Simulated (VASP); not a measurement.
# TlPd in VASP: single point with r2SCAN

Aim: the single point of TlPd with r2SCAN.

Program: VASP 6.6.1. These are calculated values, not measurements. Logs are shortened: lines on timing, memory, paths and dates and some standing lists are left out, and cuts for length are marked.

## 1. The cell of the first run

The typed cell holds 6 atoms: a = 5.551 Å, b = 5.551 Å, c = 4.594 Å, α = 90.00°, β = 90.00°, γ = 60.00°.

## 2. Single point, r2SCAN

Input file POSCAR:

```
TlPd
1.0
    2.7756030000      4.8074830000      0.0000000000
   -2.7756030000      4.8074830000      0.0000000000
    0.0000000000      0.0000000000      4.5944770000
Tl Pd
3 3
Direct
    0.5000000000      0.5000000000      0.0000000000
    0.5000000000      0.0000000000      0.0000000000
    0.0000000000      0.5000000000      0.0000000000
    0.0000000000      0.0000000000      0.0000000000
    0.3333000000      0.3334000000      0.5000000000
    0.6666000000      0.6667000000      0.5000000000
```

Input file INCAR.step1:

```
SYSTEM = TlPd
ALGO = Normal
EDIFF = 1E-4
ENCUT = 520
GGA = PE
ISMEAR = -1
LASPH = .True.
LCHARG = .False.
LREAL = .False.
LWAVE = .True.
NBANDS = 44
NELM = 60
PREC = Accurate
SIGMA = 0.023
```

Input file INCAR.step2:

```
SYSTEM = TlPd
ALGO = Normal
EDIFF = 1E-6
ENCUT = 520
ISIF = 2
ISMEAR = -1
ISTART = 1
LASPH = .True.
LCHARG = .False.
LMIXTAU = .True.
LREAL = .False.
LWAVE = .False.
METAGGA = R2SCAN
NBANDS = 44
NELM = 60
PREC = Accurate
SIGMA = 0.023
```

Input file KPOINTS:

```
k-points
0
Gamma
  7 7 7
  0 0 0
```

Potentials or basis: VASP PAW PBE potentials, release 64 (Tl_d, Pd).

Launch:

```
> cat potpaw_PBE.64/Tl_d/POTCAR potpaw_PBE.64/Pd/POTCAR > POTCAR
> cp INCAR.step1 INCAR
> mpirun -np 1 vasp_std > vasp.out
> cp INCAR.step2 INCAR
> mpirun -np 1 vasp_std > vasp.out
```

OUTCAR:

```text
SYSTEM = TlPd
   EDIFF = 1E-6
   ENCUT = 520
   ISIF = 2
   ISMEAR = -1
   ISTART = 1
   LASPH = .True.
   LREAL = .False.
   METAGGA = R2SCAN
   NELM = 60
   PREC = Accurate

 ion  position               nearest neighbor table
   1  0.500  0.500  0.000-   2 2.78   3 2.78   2 2.78   3 2.78   4 2.78   4 2.78   5 2.80   6 2.80
                             5 2.80   6 2.80
   2  0.500  0.000  0.000-   1 2.78   4 2.78   1 2.78   4 2.78   3 2.78   3 2.78   6 2.80   6 2.80
                             5 2.80   5 2.80
   3  0.000  0.500  0.000-   1 2.78   4 2.78   4 2.78   1 2.78   2 2.78   2 2.78   5 2.80   5 2.80
                             6 2.80   6 2.80
   4  0.000  0.000  0.000-   2 2.78   3 2.78   3 2.78   2 2.78   1 2.78   1 2.78
   5  0.333  0.333  0.500-   1 2.80   1 2.80   3 2.80   3 2.80   2 2.80   2 2.80   6 3.20   6 3.21
                             6 3.21
   6  0.667  0.667  0.500-   1 2.80   1 2.80   2 2.80   2 2.80   3 2.80   3 2.80   5 3.20   5 3.21
                             5 3.21

  LATTYP: Found a hexagonal cell.
 ALAT       =     5.5512039063
 C/A-ratio  =     0.8276541589

  Lattice vectors:

 A1 = (   2.7756030000,  -4.8074830000,   0.0000000000)
 A2 = (   2.7756030000,   4.8074830000,   0.0000000000)
 A3 = (   0.0000000000,   0.0000000000,   4.5944770000)

Analysis of symmetry for initial positions (statically):
=====================================================================
 Subroutine PRICEL returns:
 Original cell was already a primitive cell.

 Routine SETGRP: Setting up the symmetry group for a
 hexagonal supercell.

 Subroutine GETGRP returns: Found  4 space group operations
 (whereof  4 operations were pure point group operations)
 out of a pool of 24 trial point group operations.

The static configuration has the point symmetry C_2v.

Analysis of symmetry for dynamics (positions and initial velocities):
=====================================================================
 Subroutine PRICEL returns:
 Original cell was already a primitive cell.

 Routine SETGRP: Setting up the symmetry group for a
 hexagonal supercell.

 Subroutine GETGRP returns: Found  4 space group operations
 (whereof  4 operations were pure point group operations)
 out of a pool of 24 trial point group operations.

The dynamic configuration has the point symmetry C_2v.

 Subroutine INISYM returns: Found  4 space group operations
 (whereof  4 operations are pure point group operations),
 and found     1 'primitive' translations

----------------------------------------------------------------------------------------

                                     Primitive cell

  volume of cell :     122.6143

  direct lattice vectors                    reciprocal lattice vectors
     2.775603000  4.807483000  0.000000000     0.180141036  0.104004528  0.000000000
    -2.775603000  4.807483000  0.000000000    -0.180141036  0.104004528  0.000000000
     0.000000000  0.000000000  4.594477000     0.000000000  0.000000000  0.217652629

  length of vectors
     5.551203906  5.551203906  4.594477000     0.208008977  0.208008977  0.217652629

  position of ions in fractional coordinates (direct lattice)
     0.500000000  0.500000000  0.000000000
     0.500000000  0.000000000  0.000000000
     0.000000000  0.500000000  0.000000000
     0.000000000  0.000000000  0.000000000
     0.333300000  0.333400000  0.500000000
     0.666600000  0.666700000  0.500000000

  ion indices of the primitive-cell ions
   primitive index   ion index
                 1           1
                 2           2
                 3           3
                 4           4
                 5           5
                 6           6

----------------------------------------------------------------------------------------

 KPOINTS: k-points

Automatic generation of k-mesh.
 Grid dimensions read from file:
 generate k-points for:    7    7    7

 Generating k-lattice:

  Cartesian coordinates                     Fractional coordinates (reciprocal lattice)
     0.025734434  0.014857790  0.000000000     0.142857143  0.000000000  0.000000000
    -0.025734434  0.014857790  0.000000000     0.000000000  0.142857143  0.000000000
     0.000000000  0.000000000  0.031093233     0.000000000  0.000000000  0.142857143

  Length of vectors
     0.029715568  0.029715568  0.031093233

  Shift w.r.t. Gamma in fractional coordinates (k-lattice)
     0.000000000  0.000000000  0.000000000

 Subroutine IBZKPT returns following result:
 ===========================================

 Found     64 irreducible k-points:

 Following reciprocal coordinates:
            Coordinates               Weight
  0.000000  0.000000  0.000000      1.000000
  0.142857  0.000000  0.000000      4.000000
  0.142857  0.142857  0.000000      2.000000
  0.285714 -0.000000  0.000000      4.000000
  0.285714  0.285714  0.000000      2.000000
  0.428571 -0.000000  0.000000      4.000000
[... 16 lines left out ...]
  0.428571  0.428571  0.142857      4.000000
  0.285714  0.142857  0.142857      8.000000
 [... further k-points ...]
   k-points           NKPTS =     64   k-points in BZ     NKDIM =     64   number of bands    NBANDS=     44
   number of dos      NEDOS =    301   number of ions     NIONS =      6
   total plane-waves  NPLWV =  63504
   dimension x,y,z NGX =    42 NGY =   42 NGZ =   36
   dimension x,y,z NGXF=    84 NGYF=   84 NGZF=   72
   ions per type =               3   3
   NGX,Y,Z   is equivalent  to a cutoff of  12.58, 12.58, 13.03 a.u.
   NGXF,Y,Z  is equivalent  to a cutoff of  25.16, 25.16, 26.05 a.u.
 SYSTEM =  TlPd
   PREC   = accura    normal or accurate (medium, high low for compatibility)
   ISTART =      1    job   : 0-new  1-cont  2-samecut
   ICHARG =      0    charge: 1-file 2-atom 10-const
   ISPIN  =      1    spin polarized calculation?
   LNONCOLLINEAR =      F non collinear calculations
   LSORBIT =      F    spin-orbit coupling
   LASPH  =      T    aspherical Exc in radial PAW
   ENCUT  =  520.0 eV  38.22 Ry    6.18 a.u.  10.32 10.32  8.54*2*pi/ulx,y,z
   NELM   =     60;   NELMIN=  2; NELMDL=  0     # of ELM steps
   EDIFF  = 0.1E-05   stopping-criterion for ELM
   LREAL  =      F    real-space projection
   EDIFFG = 0.1E-04   stopping-criterion for IOM
   NSW    =      0    number of steps for IOM
   IBRION =     -1    ionic relax: 0-MD 1-quasi-New 2-CG
   NFREE  =      0    steps in history (QN), initial steepest desc. (CG)
   ISIF   =      2    stress and relaxation
   ISYM   =      2    0-nonsym 1-usesym 2-fastsym
   POTIM  = 0.5000    time-step for ionic-motion
   TEBEG  =    0.0;   TEEND  =   0.0 temperature during run
   PSTRESS=    0.0 pullay stress
   NELECT =      69.0000    total number of electrons
   NUPDOWN=      -1.0000    fix difference up-down
   EMIN   =  10.00;   EMAX   =-10.00  energy-range for DOS
   EFERMI =   0.00;   METHOD = LEGACY
   ISMEAR =    -1;   SIGMA  =   0.02  broadening in eV -4-tet -1-fermi 0-gaus
   EFERMI_NEDOS =   21; number of points for ismear=-14 and -15
   IALGO  =     38    algorithm
   IMIX   =      4    mixing-type and parameters
     AMIX     =   0.40;   BMIX     =  1.00
     AMIX_MAG =   1.60;   BMIX_MAG =  1.00
  volume/ion in A,a.u.               =      20.44       137.91
  Fermi-wavevector in a.u.,A,eV,Ry     =   1.351587  2.554130 24.854966  1.826788
  Thomas-Fermi vector in A             =   2.478997
   LORBIT       =      0    0 simple, 1 ext, 2 COOP (PROOUT), +10 PAW based schemes
   METAGGA = R2SCAN    functional components
   LHFCALC =     F    Hartree Fock is set to
   AEXX    =    0.0000 exact exchange contribution
   IVDW    =     0    specifies the selected vdW correction
   LEPSILON=     F    determine dielectric tensor
   LRPA    =     F    only Hartree local field effects (RPA)
 non-spin polarized calculation
  energy-cutoff  :      520.00
  volume of cell :      122.61
 maximum number of plane-waves:      3329
 NGX is ok and might be reduce to    42

 number of electron      69.0000005 magnetization

 Free energy of the ion-electron system (eV)
  ---------------------------------------------------
  ext. energy  EPLUGINS =         0.00000000
  ---------------------------------------------------
  free energy    TOTEN  =      -225.64204768 eV

  energy without entropy =     -225.63609321  energy(sigma->0) =     -225.63907045

 E-fermi :   8.2084     XC(G=0): -12.1775

 val. band max:        8.2026870507   @ k =   0.2857   0.1429   0.4286
 cond. band min:       8.2159178430   @ k =   0.0000   0.0000   0.2857
 fundamental gap:      0.0132307922
 Fermi energy:         8.2083777683

 k-point     1 :       0.0000    0.0000    0.0000
  band No.  band energies     occupation
      1      -6.6371      2.00000
      2      -5.8057      2.00000
      3      -5.8057      2.00000
      4      -5.3457      2.00000
      5      -5.1050      2.00000
      6      -4.7302      2.00000
[... 36 lines left out ...]
     43      16.1704      0.00000
     44      16.3415      0.00000

 k-point     2 :       0.1429    0.0000    0.0000
  band No.  band energies     occupation
      1      -6.5256      2.00000
      2      -5.7727      2.00000
      3      -5.6953      2.00000
      4      -5.3003      2.00000
      5      -5.0482      2.00000
      6      -4.7222      2.00000
[... 36 lines left out ...]
     43      15.6004      0.00000
     44      15.9402      0.00000

 k-point     3 :       0.1429    0.1429    0.0000
  band No.  band energies     occupation
      1      -6.5256      2.00000
      2      -5.7727      2.00000
      3      -5.6953      2.00000
      4      -5.3003      2.00000
      5      -5.0482      2.00000
      6      -4.7221      2.00000
[... 976 lines left out ...]
     43      14.5943      0.00000
     44      14.7168      0.00000

 k-point    24 :       0.2857    0.1429    0.1429
  band No.  band energies     occupation
      1      -6.3079      2.00000
      2      -5.7127      2.00000
      3      -5.4798      2.00000
      4      -5.2543      2.00000
      5      -4.9348      2.00000
      6      -4.7061      2.00000
[... 36 lines left out ...]
     43      15.7540      0.00000
     44      16.1675      0.00000

 [... further k-points ...]

------------------------ aborting loop because EDIFF is reached ----------------------------------------

  FORCE on cell =-STRESS in cart. coord.  units (eV):
  Direction    XX          YY          ZZ          XY          YZ          ZX
  --------------------------------------------------------------------------------------
  -------------------------------------------------------------------------------------
  Total       13.8826427     13.8839632      3.2368321      0.0000000      0.0000000      0.0000000
  in kB      181.4017812    181.4190349     42.2950523      0.0000000      0.0000000      0.0000000
  external PRESSURE =     135.0386228 kB  Pullay stress =       0.0000000 kB

 VOLUME and BASIS-vectors are now :
 -----------------------------------------------------------------------------
  energy-cutoff  :      520.00
  volume of cell :      122.61
      direct lattice vectors                 reciprocal lattice vectors
     2.775603000  4.807483000  0.000000000     0.180141036  0.104004528  0.000000000
    -2.775603000  4.807483000  0.000000000    -0.180141036  0.104004528  0.000000000
     0.000000000  0.000000000  4.594477000     0.000000000  0.000000000  0.217652629

 POSITION                                       TOTAL-FORCE (eV/Angst)
 -----------------------------------------------------------------------------------
      0.00000      4.80748      0.00000         0.000255      0.000000      0.000000
      1.38780      2.40374      0.00000        -0.000653      0.000524      0.000000
     -1.38780      2.40374      0.00000        -0.000653     -0.000524      0.000000
      0.00000      0.00000      0.00000         0.000089      0.000000      0.000000
     -0.00028      3.20515      2.29724         0.000481     -0.000265      0.000000
     -0.00028      6.40982      2.29724         0.000481      0.000265      0.000000
 -----------------------------------------------------------------------------------
    total drift:                                0.000000      0.000000     -0.000000

  FREE ENERGIE OF THE ION-ELECTRON SYSTEM (eV)
  ---------------------------------------------------
  free  energy   TOTEN  =      -225.6420476846 eV

  energy  without entropy=     -225.6360932064  energy(sigma->0) =     -225.63907045
```

It took 18 min on 1 thread of Intel Xeon 6975P-C, shared host; peak memory 0.44 GiB.

Results:

- Free energy: -225.6420 eV
- Pressure: 13.5 GPa
- Band gap on the k mesh: zero (an odd number of electrons rules out a gap without spin polarisation)

Levels at points of the mesh, in eV from the Fermi level:
| k point | band 33 | band 34 | band 35 | band 36 | band 37 | band 38 |
| --- | --- | --- | --- | --- | --- | --- |
| (0.00, 0.00, 0.00) | -0.70 | -0.70 | -0.50 | -0.50 | -0.20 | 2.64 |

Caveat: the stress differs along the axes, from 4 to 18 GPa; the PAW data sets were made with another functional, which shifts forces and pressure a little; spin-orbit coupling is left out, which moves the levels of the heavy elements.
